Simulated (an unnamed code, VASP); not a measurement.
## BeZnF4 in VASP and in the unnamed code

The input INCAR:

```
SYSTEM = BeZnF4
ALGO = Normal
EDIFF = 1E-6
EDIFFG = -0.04
ENCUT = 600
GGA = PE
IBRION = 2
ISIF = 3
ISMEAR = 0
LASPH = .TRUE.
LCHARG = .FALSE.
LREAL = .FALSE.
LWAVE = .FALSE.
NELM = 60
NSW = 90
PREC = Accurate
SIGMA = 0.1
```

The input KPOINTS:

```
k-points
0
G
  4 4 4
  0 0 0
```

POSCAR

```
BeZnF4
1.0
    0.0000000000      3.6005892400      3.6005892400
    3.6005892400      0.0000000000      3.6005892400
    3.6005892400      3.6005892400      0.0000000000
Be Zn F
1 1 4
Direct
    0.2500000000      0.2500000000      0.2500000000
    0.5000000000      0.5000000000      0.5000000000
    0.3647156300      0.9058531100      0.3647156300
    0.3647156300      0.3647156300      0.3647156300
    0.9058531100      0.3647156300      0.3647156300
    0.3647156300      0.3647156300      0.9058531100
```

Input for the unnamed code:

```yaml
crystal:
  lattice:
    - [0.0, 3.60058924, 3.60058924]
    - [3.60058924, 0.0, 3.60058924]
    - [3.60058924, 3.60058924, 0.0]
  atoms:
    - { symbol: Be, position: [0.25, 0.25, 0.25] }
    - { symbol: Zn, position: [0.5, 0.5, 0.5] }
    - { symbol: F, position: [0.36471563, 0.90585311, 0.36471563] }
    - { symbol: F, position: [0.36471563, 0.36471563, 0.36471563] }
    - { symbol: F, position: [0.90585311, 0.36471563, 0.36471563] }
    - { symbol: F, position: [0.36471563, 0.36471563, 0.90585311] }
basis:
  ecutwfc: 420
kpoints:
  mp_grid: { grid: [4, 4, 4] }
hamiltonian:
  xc: pbe
scf:
  occupations: { method: gaussian, width: 0.1 }
  lower_state_search: "off"
output:
  forces: true
  stress: true
  eigenvalues: true
relax:
  adjacent_minimum: "off"
  f_tol: 0.04
  max_steps: 70
  cell: { stress_tol: 0.4 }
```

Alike in both runs: task relaxation of cell and atoms; functional PBE; k mesh 4 × 4 × 4; occupations gaussian, width 0.1 eV; no spin polarisation.

|  | VASP | unnamed code |
| --- | --- | --- |
| version | VASP 6.6.1 | unnamed code |
| potentials or method | VASP PAW PBE potentials, release 64 (Be, Zn, F), cutoff 600 eV | scalar-relativistic, plane waves, PAW |
| valence electrons in the cell | 42 | 42 |

VASP gave:

| Quantity | Value |
| --- | --- |
| gap on the k mesh at the Fermi level, each at its own relaxed structure (eV) | 5.85 |
| relaxed volume (Å³/atom) | 21.50 |
| relaxed cell length with the largest relative difference (Å) | 5.671 |

Question: What did the unnamed code give for the same quantities?

Answer: gap on the k mesh at the Fermi level, each at its own relaxed structure (eV): 5.88; relaxed volume (Å³/atom): 21.60; relaxed cell length with the largest relative difference (Å): 5.680.

Noted on VASP's run: the volume moved by over 15 %.

Run times:

- unnamed code: 21 s of wall time on 1 thread of an Arm Neoverse V2, started by `dft run input.yaml --threads 1 --pin off --max-ram 2048MiB --backend cpu --events-out ev --progress --plain --runs-dir out`.

Each run was timed once on a host shared with other jobs, which can slow it. The unnamed code's time covers its whole relaxation, of 9 steps. The unnamed code was a development build. These times show the scale of the cost.
